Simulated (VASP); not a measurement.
NbIn2Se3: single point with PBE

NbIn2Se3:

```xyz
6
Lattice="4.5851 0.0000 0.0000 -2.2926 3.9708 0.0000 0.0000 0.0000 9.3686" Properties=species:S:1:pos:R:3 pbc="T T T"
Nb    2.2926    1.3236    0.0000
In    2.2926    1.3236    4.6843
In    0.0000    2.6472    4.6843
Se    0.0000    0.0000    0.0000
Se    0.0000    0.0000    6.7442
Se    0.0000    0.0000    2.6245
```

The cell was generated, and may not be a known phase.

* Program: VASP 6.6.1
* Task: single point
* Functional: PBE
* Potentials or basis: VASP PAW PBE potentials, release 64 (Nb_sv, In_d, Se)
* Cutoff: 500 eV
* k mesh: 3 × 3 × 2
* Occupations: gaussian, width 0.15 eV
* Spin: no spin polarisation

```
Pressure               : 0.0 GPa
Largest force          : 0.025 eV/Å
Band gap on the k mesh : zero (an odd number of electrons rules out a gap without spin polarisation)
```

Forces on the atoms (eV/Å):
```
Nb   0.000  0.000  0.000
In   0.000  0.000  0.000
In   0.000  0.000  0.000
Se   0.000  0.000  0.000
Se   0.000  0.000  0.025
Se   0.000  0.000 -0.025
```

Levels at points of the mesh, in eV from the Fermi level:
```tsv
k point	band 26	band 27	band 28	band 29	band 30	band 31
(0.00, 0.00, 0.00)	-1.67	-0.28	0.02	0.02	0.59	0.59
(0.00, 0.00, 0.50)	-1.35	-0.49	-0.06	-0.06	0.63	0.63
```

Run time: 79 s on 1 thread of Intel(R) Xeon(R) Processor (Emerald Rapids), on a shared host, peak memory 0.3 GiB.

Caveat: the k points lie up to 0.53 Å⁻¹ apart, too coarse for converged energies and pressures of a metal; spin-orbit coupling is left out, which moves the levels of the heavy elements; an odd number of electrons without spin polarisation forces a metal; a magnetic or distorted state may lie lower.
